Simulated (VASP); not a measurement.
A run of VASP 6.6.1:

File INCAR:

```
SYSTEM = BaMg3
PREC = Accurate
ENCUT = 600
EDIFF = 1E-6
ISMEAR = 1
SIGMA = 0.1
LREAL = .False.
LASPH = .True.
NELM = 120
ALGO = Normal
ISIF = 2
LWAVE = .False.
LCHARG = .False.
GGA = B5
ALDAX = 1.0
AGGAX = 1.0
AGGAC = 1.0
ALDAC = 0.0
NBANDS = 16
GGA_COMPAT = .False.
```

KPOINTS

```
Automatic mesh
0
Gamma
  6 6 6
  0 0 0
```

The input POSCAR:

```
BaMg3
1.0
   -2.7630960000      2.7630960000      3.9311210000
    2.7630960000     -2.7630960000      3.9311210000
    2.7630960000      2.7630960000     -3.9311210000
Ba Mg
1 3
Direct
    0.0000000000      0.0000000000      0.0000000000
    0.5000000000      0.5000000000      0.0000000000
    0.7500000000      0.2500000000      0.5000000000
    0.2500000000      0.7500000000      0.5000000000
```

Potentials or basis: VASP PAW PBE potentials, release 64 (Ba_sv, Mg).

Launch:

```sh
$ cat potpaw_PBE.64/Ba_sv/POTCAR potpaw_PBE.64/Mg/POTCAR > POTCAR
$ mpirun -np 1 vasp_std > vasp.out
```

Hardware: 1 thread of Intel Xeon 8481C (shared host).

Question: How long does it take, and how much memory?

Answer: It took 110 s on 1 thread of Intel Xeon 8481C, with other jobs on the host, peak memory 0.36 GiB. Counts: scf iterations 12, k points 30.
